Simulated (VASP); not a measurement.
## ZrH2: single point with LDA

Crystal: ZrH2.

```
CELL_PARAMETERS angstrom
0.00000 2.22564 2.22564
2.22564 0.00000 2.22564
2.22564 2.22564 0.00000
ATOMIC_POSITIONS crystal
Zr 0.00000 0.00000 0.00000
H 0.75000 0.75000 0.75000
H 0.25000 0.25000 0.25000
```

```yaml
Program: VASP 6.6.1
Task: single point
Functional: LDA
Potentials_or_basis: VASP PAW LDA potentials, release 64 (Zr_sv, H)
Cutoff: 500 eV
k_mesh: 9 × 9 × 9
Occupations: fermi-dirac, width 0.1 eV
Spin: no spin polarisation
Dipole_correction: no
Further_INCAR_settings: ALGO = Normal; EDIFF = 1e-06; NBANDS = 14
```

```
Pressure               : 40.3 GPa
Band gap on the k mesh : zero (bands 7 and 8 overlap by 0.60 eV)
```

Levels at points of the mesh, in eV from the Fermi level:
```
           k point  band 3  band 4  band 5  band 6  band 7  band 8  band 9  band 10  band 11  band 12
(0.00, 0.00, 0.00)  -26.07  -26.07  -10.35   -1.31   -0.42   -0.42   -0.42     3.03     3.03    12.58
```

It took 5.3 s on 1 thread of Intel(R) Xeon(R) Platinum 8559C (Emerald Rapids), on a shared host, peak memory 0.12 GiB.

Caveat: the cell stands under pressure.
